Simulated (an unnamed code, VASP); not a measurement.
**Pt: VASP beside the unnamed code**

INCAR

```
PREC     = Accurate       # precision mode
ENCUT    = 520            # plane-wave cutoff, eV
EDIFF    = 1E-6           # SCF threshold, eV
ISMEAR   = -1             # smearing method
SIGMA    = 0.1            # smearing width, eV
LREAL    = False          # projectors in reciprocal space
LASPH    = True           # aspherical terms in the spheres
NELM     = 100            # most SCF steps
ALGO     = Normal         # electronic algorithm
ISIF     = 2              # what is computed and relaxed
LWAVE    = False          # write WAVECAR
LCHARG   = False          # write CHGCAR
GGA      = CA             # functional
NBANDS   = 11             # bands
```

Contents of KPOINTS:

```
Automatic mesh
0
Gamma
  4 4 4
```

The input POSCAR:

```
Pt
1.0
    0.0000000000      1.9474302061      1.9474302061
    1.9474302061      0.0000000000      1.9474302061
    1.9474302061      1.9474302061      0.0000000000
Pt
1
Direct
    0.0000000000      0.0000000000      0.0000000000
```

Input for the unnamed code:

```yaml
crystal:
  lattice:
    - [0.0, 1.9474302061, 1.9474302061]
    - [1.9474302061, 0.0, 1.9474302061]
    - [1.9474302061, 1.9474302061, 0.0]
  atoms:
    - { symbol: Pt, position: [0.0, 0.0, 0.0] }
hamiltonian:
  xc: lda
  pseudopotentials:
    kind: paw
    paw:
      Pt: "pseudopotentials/Pt.paw"
basis:
  ecutwfc: 420
  fft_grid_basis: typed
kpoints:
  mp_grid: { grid: [4, 4, 4], shift: [0, 0, 0] }
magnetization:
  spin_polarized: false
scf:
  occupations: { method: fermi_dirac, width: 0.1 }
  lower_state_search: "off"
output:
  stress: true
```

Alike in both runs: task single point; functional LDA; k mesh 4 × 4 × 4; occupations fermi-dirac, width 0.1 eV; no spin polarisation.

|  | VASP | unnamed code |
| --- | --- | --- |
| version | VASP 6.6.1 | unnamed code |
| potentials or method | VASP PAW LDA potentials, release 64 (Pt), cutoff 520 eV | plane waves (420 eV) with PAW, scalar-relativistic |
| valence electrons in the cell | 10 | 18 |

VASP gave:

| Property | Result |
| --- | --- |
| pressure (GPa) | -0.9 |

Question: Estimate the unnamed code's values.

Answer: Pressure (GPa): -1.7.

LDA's correlation is that of Perdew and Zunger in VASP and of Perdew and Wang (1992) in the unnamed code. VASP's potentials hold 10 valence electrons a cell and the unnamed code's 18, so a difference there can come from the potentials and not from the codes.

The k mesh is coarse, so the values compare programs but aren't converged. Neither program's run includes spin-orbit coupling.

Cost of the runs:

|  | VASP | unnamed code |
| --- | --- | --- |
| wall time | not given | 0.26 s |
| run on | 1 core | 2 threads |
| processor | Intel Xeon Platinum 8559C (Emerald Rapids) | Arm Neoverse V2 |
| launch command | `mpirun -np 1 vasp_std > vasp.out` | `dft run input.yaml --threads 2 --pin off --max-ram 5120MiB --backend cpu --events-out ev --progress --plain --runs-dir out` |

Each time is that of a single run on a shared host, so it is rough. A time includes anything else that the run computed. The unnamed code was a development build.
